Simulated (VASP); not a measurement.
Runs of VASP 6.6.1 on TePb. The structure is that of space group Fm-3m (No. 225), or close to it. The cells are those of the table. 

```tsv
task	level	cell	smearing	gap on the mesh (eV)	pressure (GPa)
single point	PBE	a = 4.645 Å, angles 60.0°, 2 atoms	gaussian 0.01 eV	0.83	0.0
single point	PBE	a = 4.569 Å, angles 60.0°, 2 atoms	gaussian 0.02 eV	0.74	(a)
single point	PBE+D3(BJ)	a = 4.600 Å, angles 60.0°, 2 atoms	tetrahedron	0.78	-0.7
relaxation of cell and atoms	PBE	relaxed from a = 4.647 Å, angles 60.0°, 2 atoms	gaussian 0.01 eV	0.83	0.0
```

Alike in all rows: potentials or basis VASP PAW PBE potentials, release 64 (Te, Pb_d); no spin polarisation; k mesh 8 × 8 × 8; cutoff (eV) 500.

Problem. Estimate the missing entries.

Solution. (a) 2.1.

Caveats: spin-orbit coupling is left out, which moves the levels of the heavy elements.

A k mesh can miss the band edges, and the runs leave out spin-orbit coupling on Pb, Te.

Run times: 4 timed runs behind this (inputs of 2 atoms) needed 30 to 97 s of wall time each, on one MPI rank of Intel Xeon (Emerald Rapids) or Intel Xeon 8481C. The hosts were shared, so the times are rough.
